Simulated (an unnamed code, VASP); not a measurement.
# In2O3: VASP beside the unnamed code

```
In O
1.0
    -5.03321    5.03321    5.03321
     5.03321   -5.03321    5.03321
     5.03321    5.03321   -5.03321
In O
16 24
Direct
  0.50000 0.50000 0.50000
  0.50000 0.00000 0.00000
  0.00000 0.50000 0.00000
  0.00000 0.00000 0.50000
  0.25000 0.71637 0.46637
  0.75000 0.78363 0.03363
  0.46637 0.25000 0.71637
  0.03363 0.75000 0.78363
  0.71637 0.46637 0.25000
  0.78363 0.03363 0.75000
  0.75000 0.28363 0.53363
  0.25000 0.21637 0.96637
  0.53363 0.75000 0.28363
  0.96637 0.25000 0.21637
  0.28363 0.53363 0.75000
  0.21637 0.96637 0.25000
  0.53625 0.77204 0.54446
  0.72758 0.99179 0.95554
  0.96375 0.50821 0.23578
  0.77242 0.72796 0.26422
  0.54446 0.53625 0.77204
  0.95554 0.72758 0.99179
  0.23578 0.96375 0.50821
  0.26422 0.77242 0.72796
  0.77204 0.54446 0.53625
  0.99179 0.95554 0.72758
  0.50821 0.23578 0.96375
  0.72796 0.26422 0.77242
  0.46375 0.22796 0.45554
  0.27242 0.00821 0.04446
  0.03625 0.49179 0.76422
  0.22758 0.27204 0.73578
  0.45554 0.46375 0.22796
  0.04446 0.27242 0.00821
  0.76422 0.03625 0.49179
  0.73578 0.22758 0.27204
  0.22796 0.45554 0.46375
  0.00821 0.04446 0.27242
  0.49179 0.76422 0.03625
  0.27204 0.73578 0.22758
```

Alike in both runs: functional LDA; k mesh 2 × 2 × 2; no spin polarisation.

The unnamed code relaxed the structure, and its values are those at the end. VASP's run is a single point on that final structure, the one shown.

|  | VASP | unnamed code |
| --- | --- | --- |
| version | VASP 6.6.1 | unnamed code |
| potentials or method | VASP PAW LDA potentials, release 64 (In_d, O) | scalar-relativistic, plane waves, PAW |
| plane-wave cutoff (eV) | 520 | 420 |
| occupations | gaussian, width 0.01 eV | fixed |
| valence electrons in the cell | 352 | 352 |

|  | VASP | unnamed code | unnamed code less VASP |
| --- | --- | --- | --- |
| gap on the k mesh at the Fermi level (eV) | 1.18 | 1.16 | -0.018 |
| least direct gap on the mesh (eV) | 1.18 | 1.16 | -0.018 |
| pressure (GPa) | 0.4 | -0.3 | -0.70 |
| rms of the force components (eV/Å) | 0.007 | 0.001 | -0.0057 |

LDA's correlation is that of Perdew and Zunger in VASP and of Perdew and Wang (1992) in the unnamed code. The unnamed code's warnings: stress scf threshold loose.

The k mesh is coarse, so the values compare programs but aren't converged.

Time and hardware:

- unnamed code: 11 s of wall time on 8 threads of an Intel Xeon Platinum 8488C (Sapphire Rapids), started by `dft run input.yaml --threads 8 --pin off --max-ram 18432MiB --backend cpu --events-out ev --progress --plain --runs-dir out`.

Each time is that of a single run on a host shared with other jobs, which can slow it. The unnamed code's time covers its whole relaxation, of 5 steps. The unnamed code was a development build. These times show the scale of the cost.
